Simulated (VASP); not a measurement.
# MgB2 (P6/mmm) in VASP: single point with r2SCAN

Aim: the single point of MgB2 with r2SCAN.

All numbers are computed with VASP 6.6.1; they aren't measurements. Logs are shortened: lines on timing, memory, paths and dates and some standing lists are left out, and cuts for length are marked.

## 1. The cell of the first run

The structure is hexagonal, space group P6/mmm (No. 191). The conventional cell has a = 3.037 Å, b = 3.037 Å, c = 3.225 Å, α = 90.00°, β = 90.00°, γ = 120.00°. Mg (site symmetry 6/mmm) has 12 B at 2.38 Å and 6 Mg at 3.04 Å within 3.1 Å. Within 2.3 Å of B (site symmetry -6m2) lie 3 B at 1.75 Å.

## 2. Single point, r2SCAN

POSCAR reads:

```
MgB2
1.0
    3.0373807832      0.0000000000      0.0000000000
   -1.5186903916      2.6304489192      0.0000000000
    0.0000000000      0.0000000000      3.2254800932
Mg B
1 2
Direct
    0.0000000000      0.0000000000      0.0000000000
    0.3333333333      0.6666666667      0.5000000000
    0.6666666667      0.3333333333      0.5000000000
```

INCAR.step1 reads:

```
SYSTEM = MgB2
PREC     = Accurate       ! precision mode
ENCUT    = 520            ! plane-wave cutoff, eV
ISMEAR   = 0              ! smearing method
SIGMA    = 0.1            ! smearing width, eV
LREAL    = .FALSE.        ! projectors in reciprocal space
LASPH    = .TRUE.         ! aspherical terms in the spheres
NELM     = 80             ! most SCF steps
NBANDS   = 11             ! bands
GGA      = PE             ! functional
ALGO     = Normal         ! electronic algorithm
EDIFF    = 1E-4           ! SCF threshold, eV
LWAVE    = .TRUE.         ! write WAVECAR
LCHARG   = .FALSE.        ! write CHGCAR
```

INCAR.step2 reads:

```
SYSTEM = MgB2
PREC     = Accurate       ! precision mode
ENCUT    = 520            ! plane-wave cutoff, eV
EDIFF    = 1E-7           ! SCF threshold, eV
ISMEAR   = 0              ! smearing method
SIGMA    = 0.1            ! smearing width, eV
LREAL    = .FALSE.        ! projectors in reciprocal space
LASPH    = .TRUE.         ! aspherical terms in the spheres
NELM     = 80             ! most SCF steps
ALGO     = Normal         ! electronic algorithm
ISIF     = 2              ! what is computed and relaxed
LWAVE    = .FALSE.        ! write WAVECAR
LCHARG   = .FALSE.        ! write CHGCAR
METAGGA  = R2SCAN         ! meta-GGA
LMIXTAU  = .TRUE.       
NBANDS   = 11             ! bands
ISTART   = 1
```

KPOINTS reads:

```
Automatic mesh
0
G
  6 6 6
  0 0 0
```

Potentials or basis: VASP PAW PBE potentials, release 64 (Mg, B).

Launch:

```bash
cat potpaw_PBE.64/Mg/POTCAR potpaw_PBE.64/B/POTCAR > POTCAR
cp INCAR.step1 INCAR
mpirun -np 1 vasp_std > vasp.out
cp INCAR.step2 INCAR
mpirun -np 1 vasp_std > vasp.out
```

OUTCAR:

```text
SYSTEM = MgB2
   PREC = Accurate
   ENCUT = 520
   EDIFF = 1E-7
   ISMEAR = 0
   LREAL = .FALSE.
   LASPH = .TRUE.
   NELM = 80
   ISIF = 2
   METAGGA = R2SCAN
   ISTART = 1

 ion  position               nearest neighbor table
   1  0.000  0.000  0.000-   2 2.38   3 2.38   2 2.38   3 2.38   2 2.38   2 2.38   3 2.38   3 2.38
                             3 2.38   3 2.38   2 2.38   2 2.38
   2  0.333  0.667  0.500-   3 1.75   3 1.75   3 1.75   1 2.38   1 2.38   1 2.38   1 2.38   1 2.38
                             1 2.38
   3  0.667  0.333  0.500-   2 1.75   2 1.75   2 1.75   1 2.38   1 2.38   1 2.38   1 2.38   1 2.38
                             1 2.38

  LATTYP: Found a hexagonal cell.
 ALAT       =     3.0373807832
 C/A-ratio  =     1.0619281293

  Lattice vectors:

 A1 = (   3.0373807832,   0.0000000000,   0.0000000000)
 A2 = (  -1.5186903916,   2.6304489192,   0.0000000000)
 A3 = (   0.0000000000,   0.0000000000,   3.2254800932)

Analysis of symmetry for initial positions (statically):
=====================================================================
 Subroutine PRICEL returns:
 Original cell was already a primitive cell.

 Routine SETGRP: Setting up the symmetry group for a
 hexagonal supercell.

 Subroutine GETGRP returns: Found 24 space group operations
 (whereof 24 operations were pure point group operations)
 out of a pool of 24 trial point group operations.

The static configuration has the point symmetry D_6h.

Analysis of symmetry for dynamics (positions and initial velocities):
=====================================================================
 Subroutine PRICEL returns:
 Original cell was already a primitive cell.

 Routine SETGRP: Setting up the symmetry group for a
 hexagonal supercell.

 Subroutine GETGRP returns: Found 24 space group operations
 (whereof 24 operations were pure point group operations)
 out of a pool of 24 trial point group operations.

The dynamic configuration has the point symmetry D_6h.

 Subroutine INISYM returns: Found 24 space group operations
 (whereof 24 operations are pure point group operations),
 and found     1 'primitive' translations

----------------------------------------------------------------------------------------

                                     Primitive cell

  volume of cell :      25.7705

  direct lattice vectors                    reciprocal lattice vectors
     3.037380783  0.000000000  0.000000000     0.329231029  0.190081623  0.000000000
    -1.518690392  2.630448919  0.000000000     0.000000000  0.380163246  0.000000000
     0.000000000  0.000000000  3.225480093     0.000000000  0.000000000  0.310031366

  length of vectors
     3.037380783  3.037380783  3.225480093     0.380163246  0.380163246  0.310031366

  position of ions in fractional coordinates (direct lattice)
     0.000000000  0.000000000  0.000000000
     0.333333333  0.666666667  0.500000000
     0.666666667  0.333333333  0.500000000

  ion indices of the primitive-cell ions
   primitive index   ion index
                 1           1
                 2           2
                 3           3

----------------------------------------------------------------------------------------

 KPOINTS: Automatic mesh

Automatic generation of k-mesh.
 Grid dimensions read from file:
 generate k-points for:    6    6    6

 Generating k-lattice:

  Cartesian coordinates                     Fractional coordinates (reciprocal lattice)
     0.054871838  0.031680271  0.000000000     0.166666667 -0.000000000  0.000000000
     0.000000000  0.063360541  0.000000000     0.000000000  0.166666667  0.000000000
     0.000000000  0.000000000  0.051671894     0.000000000  0.000000000  0.166666667

  Length of vectors
     0.063360541  0.063360541  0.051671894

  Shift w.r.t. Gamma in fractional coordinates (k-lattice)
     0.000000000  0.000000000  0.000000000

 Subroutine IBZKPT returns following result:
 ===========================================

 Found     28 irreducible k-points:

 Following reciprocal coordinates:
            Coordinates               Weight
  0.000000  0.000000  0.000000      1.000000
  0.166667  0.000000  0.000000      6.000000
  0.333333  0.000000  0.000000      6.000000
  0.500000  0.000000  0.000000      3.000000
  0.166667  0.166667  0.000000      6.000000
  0.333333  0.166667  0.000000     12.000000
[... 16 lines left out ...]
  0.166667  0.000000  0.500000      6.000000
  0.333333  0.000000  0.500000      6.000000
 [... further k-points ...]
   k-points           NKPTS =     28   k-points in BZ     NKDIM =     28   number of bands    NBANDS=     11
   number of dos      NEDOS =    301   number of ions     NIONS =      3
   total plane-waves  NPLWV =  13824
   dimension x,y,z NGX =    24 NGY =   24 NGZ =   24
   dimension x,y,z NGXF=    48 NGYF=   48 NGZF=   48
   ions per type =               1   2
   NGX,Y,Z   is equivalent  to a cutoff of  13.14, 13.14, 12.37 a.u.
   NGXF,Y,Z  is equivalent  to a cutoff of  26.27, 26.27, 24.74 a.u.
 SYSTEM =  MgB2
   PREC   = accura    normal or accurate (medium, high low for compatibility)
   ISTART =      1    job   : 0-new  1-cont  2-samecut
   ICHARG =      0    charge: 1-file 2-atom 10-const
   ISPIN  =      1    spin polarized calculation?
   LNONCOLLINEAR =      F non collinear calculations
   LSORBIT =      F    spin-orbit coupling
   LASPH  =      T    aspherical Exc in radial PAW
   ENCUT  =  520.0 eV  38.22 Ry    6.18 a.u.   5.65  5.65  6.00*2*pi/ulx,y,z
   NELM   =     80;   NELMIN=  2; NELMDL=  0     # of ELM steps
   EDIFF  = 0.1E-06   stopping-criterion for ELM
   LREAL  =      F    real-space projection
   EDIFFG = 0.1E-05   stopping-criterion for IOM
   NSW    =      0    number of steps for IOM
   IBRION =     -1    ionic relax: 0-MD 1-quasi-New 2-CG
   NFREE  =      0    steps in history (QN), initial steepest desc. (CG)
   ISIF   =      2    stress and relaxation
   ISYM   =      2    0-nonsym 1-usesym 2-fastsym
   POTIM  = 0.5000    time-step for ionic-motion
   TEBEG  =    0.0;   TEEND  =   0.0 temperature during run
   PSTRESS=    0.0 pullay stress
   NELECT =       8.0000    total number of electrons
   NUPDOWN=      -1.0000    fix difference up-down
   EMIN   =  10.00;   EMAX   =-10.00  energy-range for DOS
   EFERMI =   0.00;   METHOD = LEGACY
   ISMEAR =     0;   SIGMA  =   0.10  broadening in eV -4-tet -1-fermi 0-gaus
   EFERMI_NEDOS =   21; number of points for ismear=-14 and -15
   IALGO  =     38    algorithm
   IMIX   =      4    mixing-type and parameters
     AMIX     =   0.40;   BMIX     =  1.00
     AMIX_MAG =   1.60;   BMIX_MAG =  1.00
  volume/ion in A,a.u.               =       8.59        57.97
  Fermi-wavevector in a.u.,A,eV,Ry     =   1.108486  2.094735 16.718048  1.228742
  Thomas-Fermi vector in A             =   2.245014
   LORBIT       =      0    0 simple, 1 ext, 2 COOP (PROOUT), +10 PAW based schemes
   METAGGA = R2SCAN    functional components
   LHFCALC =     F    Hartree Fock is set to
   AEXX    =    0.0000 exact exchange contribution
   IVDW    =     0    specifies the selected vdW correction
   LEPSILON=     F    determine dielectric tensor
   LRPA    =     F    only Hartree local field effects (RPA)
 non-spin polarized calculation
 Gauss-broadening in eV      SIGMA  =   0.10
  energy-cutoff  :      520.00
  volume of cell :       25.77
 maximum number of plane-waves:       719
 NGX is ok and might be reduce to    24
   NGX = 11   NGY = 11   NGZ = 11

 number of electron       8.0000000 magnetization

 Free energy of the ion-electron system (eV)
  ---------------------------------------------------
  ext. energy  EPLUGINS =         0.00000000
  ---------------------------------------------------
  free energy    TOTEN  =       -19.23322138 eV

  energy without entropy =      -19.23031026  energy(sigma->0) =      -19.23176582

 E-fermi :   6.3541     XC(G=0): -12.0744

 val. band max:        6.3294185277   @ k =   0.0000   0.0000   0.1667
 cond. band min:       6.4633922459   @ k =   0.3333   0.1667   0.3333
 fundamental gap:      0.1339737182
 Fermi energy:         6.3541479052

 k-point     1 :       0.0000    0.0000    0.0000
  band No.  band energies     occupation
      1      -7.7930      2.00000
      2       3.6901      2.00000
      3       6.1826      1.98472
      4       6.1826      1.98471
      5       9.6707      0.00000
      6      12.4877      0.00000
      7      12.4877      0.00000
      8      14.6660      0.00000
      9      17.6473      0.00000
     10      20.5023      0.00000
     11      24.9497      0.00000

 k-point     2 :       0.1667    0.0000    0.0000
  band No.  band energies     occupation
      1      -7.2709      2.00000
      2       3.9045      2.00000
      3       4.1776      2.00000
      4       5.1673      2.00000
      5       9.8589      0.00000
      6      12.5076      0.00000
      7      14.5836      0.00000
      8      15.8859      0.00000
      9      15.9708      0.00000
     10      22.5421      0.00000
     11      23.4975      0.00000

 k-point     3 :       0.3333    0.0000    0.0000
  band No.  band energies     occupation
      1      -5.7330      2.00000
      2       0.1694      2.00000
      3       3.8685      2.00000
      4       5.5634      2.00000
      5      10.0741      0.00000
      6      12.4521      0.00000
      7      12.6954      0.00000
      8      16.9320      0.00000
      9      18.9186      0.00000
     10      22.0627      0.00000
     11      22.7888      0.00000
[... 267 lines left out ...]
 k-point    23 :       0.1667    0.0000    0.5000
  band No.  band energies     occupation
      1      -5.5772      2.00000
      2      -1.4171      2.00000
      3       4.7447      2.00000
      4       5.7196      2.00000
      5      11.4747      0.00000
      6      13.0087      0.00000
      7      15.0818      0.00000
      8      17.7316      0.00000
      9      18.6114      0.00000
     10      19.0707      0.00000
     11      21.0448      0.00000

 k-point    24 :       0.3333    0.0000    0.5000
  band No.  band energies     occupation
      1      -4.1868      2.00000
      2       0.2450      2.00000
      3       1.2611      2.00000
      4       4.3425      2.00000
      5       7.3365      0.00000
      6      12.6516      0.00000
      7      16.4464      0.00000
      8      17.3258      0.00000
      9      19.5704      0.00000
     10      21.4209      0.00000
     11      22.4497      0.00000

 [... further k-points ...]
[... 5 lines left out ...]
  --------------------------------------------------------------------------------------
  -------------------------------------------------------------------------------------
  Total        1.7343192      1.7343192      4.2991911     -0.0000000     -0.0000000      0.0000000
  in kB      107.8241712    107.8241712    267.2845499     -0.0000000     -0.0000000      0.0000000
  external PRESSURE =     160.9776308 kB  Pullay stress =       0.0000000 kB

 VOLUME and BASIS-vectors are now :
 -----------------------------------------------------------------------------
  energy-cutoff  :      520.00
  volume of cell :       25.77
      direct lattice vectors                 reciprocal lattice vectors
     3.037380783  0.000000000  0.000000000     0.329231029  0.190081623  0.000000000
    -1.518690392  2.630448919  0.000000000     0.000000000  0.380163246  0.000000000
     0.000000000  0.000000000  3.225480093     0.000000000  0.000000000  0.310031366

 POSITION                                       TOTAL-FORCE (eV/Angst)
 -----------------------------------------------------------------------------------
      0.00000      0.00000      0.00000         0.000000      0.000000      0.000000
     -0.00000      1.75363      1.61274         0.000000      0.000000      0.000000
      1.51869      0.87682      1.61274        -0.000000      0.000000      0.000000
 -----------------------------------------------------------------------------------
    total drift:                                0.000000     -0.000000      0.000000

  FREE ENERGIE OF THE ION-ELECTRON SYSTEM (eV)
  ---------------------------------------------------
  free  energy   TOTEN  =       -19.2332213810 eV

  energy  without entropy=      -19.2303102608  energy(sigma->0) =      -19.23176582
```

Run time: 20 s. Hardware: 1 thread of Intel Xeon 6975P-C, shared host; peak memory 0.14 GiB.

Results:

```yaml
Free_energy: -19.2332 eV
Pressure: 16.1 GPa
Band_gap_on_the_k_mesh: zero (band 4 reaches 8.64 eV, above the bottom of band 5 at 3.67 eV)
```

Caveat: the k points lie up to 0.40 Å⁻¹ apart; the PAW data sets were made with another functional, which shifts forces and pressure a little.
